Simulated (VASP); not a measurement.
Input of a VASP 6.6.1 run:

File INCAR:

```
PREC = Accurate ; ENCUT = 600
EDIFF = 1E-7 ; ISMEAR = 0
SIGMA = 0.1 ; LREAL = False
LASPH = True ; NELM = 150
ALGO = Normal ; ISIF = 3
LWAVE = False ; LCHARG = False
ISPIN = 2 ; MAGMOM = 4 4 4 4 0 0
LORBIT = 11 ; LMAXMIX = 4
GGA = PE ; IBRION = 2
NSW = 90 ; EDIFFG = -0.04
```

The input KPOINTS:

```
Automatic mesh
0
Gamma
  4 4 4
```

Contents of POSCAR:

```
Fe2O
1.0
    4.0575720200      0.0000000000      0.0000000000
    0.0000000000      4.0575720200      0.0000000000
    0.0000000000      0.0000000000      4.0575720200
Fe O
4 2
Direct
    0.2500000000      0.2500000000      0.2500000000
    0.2500000000      0.7500000000      0.7500000000
    0.7500000000      0.7500000000      0.2500000000
    0.7500000000      0.2500000000      0.7500000000
    0.0000000000      0.0000000000      0.0000000000
    0.5000000000      0.5000000000      0.5000000000
```

Potentials or basis: VASP PAW PBE potentials, release 64 (Fe, O).

Command:

```sh
$ cat potpaw_PBE.64/Fe/POTCAR potpaw_PBE.64/O/POTCAR > POTCAR
$ mpirun -np 1 vasp_std > vasp.out
```

(1) Predict the site moments.

(2) Estimate the relaxed volume.

Answers

(1) Fe +2.95; O +0.11 μB.

(2) 13.05 Å³/atom.

Caveat: the k points lie up to 0.37 Å⁻¹ apart in the final cell; the volume moved by over 15 % at a fixed basis, so the end points are rough.

The PBE cell relaxation behind this (6 atoms in its input) needed 68 s of wall time on one MPI rank of Intel Xeon 6975P-C (Granite Rapids). The host was shared with other jobs, which can slow a run.
